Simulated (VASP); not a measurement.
A run of VASP 6.6.1 is set up as follows.

INCAR

```
  ALGO = Normal
  EDIFF = 1E-6
  ENCUT = 520
  GGA = PE
  ISIF = 2
  ISMEAR = -1
  IVDW = 13
  LASPH = True
  LCHARG = False
  LREAL = False
  LWAVE = False
  NBANDS = 32
  NELM = 80
  PREC = Accurate
  SIGMA = 0.05
```

Contents of KPOINTS:

```
k-points
0
Gamma
  7 7 7
```

File POSCAR:

```
Bi2Te3
1.0
    2.1482323364      1.2402825177      9.9581458525
   -2.1482323364      1.2402825177      9.9581458525
    0.0000000000     -2.4805650355      9.9581458525
Bi Te
2 3
Direct
    0.6000000000      0.6000000000      0.6000000000
    0.4000000000      0.4000000000      0.4000000000
    0.7905000000      0.7905000000      0.7905000000
    0.2095000000      0.2095000000      0.2095000000
    0.0000000000      0.0000000000      0.0000000000
```

Potentials or basis: VASP PAW PBE potentials, release 64 (Bi_d, Te).

Run with:

```console
$ cat potpaw_PBE.64/Bi_d/POTCAR potpaw_PBE.64/Te/POTCAR > POTCAR
$ mpirun -np 1 vasp_std > vasp.out
```

Question: Estimate the pressure.

Answer: 3.3 GPa.

Question: Predict the band gap on the k mesh.

Answer: 0.24 eV.

Question: Predict the largest force.

Answer: 0.379 eV/Å.

Question: Estimate the dispersion energy per atom.

Answer: -0.522 eV.

Forces in eV/Å, atoms in the order of the input:
```
Bi   0.000  0.000  0.143
Bi   0.000  0.000 -0.143
Te   0.000  0.000  0.379
Te   0.000  0.000 -0.379
Te   0.000  0.000  0.000
```

Caveat: the cell stands under pressure; spin-orbit coupling is left out, which moves the levels of the heavy elements. A k mesh can miss the band edges.

The PBE+D4 single point behind this (5 atoms in its input) needed 18 min of wall time on one MPI rank of AMD EPYC 7R13 (Zen 3). The host was shared with other jobs, which can slow a run.
